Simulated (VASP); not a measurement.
# CSO: single point with LDA

CSO:

```xyz
3
Lattice="3.2940 1.9018 2.0235 -3.2940 1.9018 2.0235 0.0000 -3.8036 2.0235" Properties=species:S:1:pos:R:3 pbc="T T T"
C     0.0000    0.0000    4.8425
S     0.0000    0.0000    3.2842
O     0.0000    0.0000    6.0189
```

```json
{
 "Program": "VASP 6.6.1",
 "Task": "single point",
 "Functional": "LDA",
 "Potentials or basis": "VASP PAW LDA potentials, release 64 (C, S, O)",
 "Cutoff": "600 eV",
 "k mesh": "6 × 6 × 6",
 "Occupations": "gaussian, width 0.1 eV",
 "Spin": "no spin polarisation"
}
```

| Property | Result |
| --- | --- |
| Pressure | -2.2 GPa |
| Largest force | 0.710 eV/Å |
| Band gap on the k mesh | 4.79 eV (least direct gap 4.94 eV) |

Forces on the atoms (eV/Å):
```
C    0.000  0.000  0.261
S    0.000  0.000  0.449
O    0.000  0.000 -0.710
```

Stress tensor (GPa, compression positive):
```
-1.04  0.00  0.00
 0.00 -1.04  0.00
 0.00  0.00 -4.61
```

Levels at points of the mesh, in eV from the valence-band top:
```
           k point  band 6  band 7  band 8  band 9  band 10  band 11
(0.00, 0.00, 0.00)   -4.00   -0.14   -0.14    4.87     4.87     5.30
(0.50, 0.00, 0.00)   -4.17   -0.45    0.00    5.00     5.42     7.72
(0.50, 0.50, 0.00)   -4.08   -0.19   -0.15    4.88     5.21     6.94
(0.50, 0.50, 0.50)   -4.49   -0.51   -0.51    5.63     5.63     7.50
```

Wall time 34 s on 1 thread of Intel Xeon 8481C, on a shared host, peak memory 0.19 GiB.

A k mesh can miss the band edges.
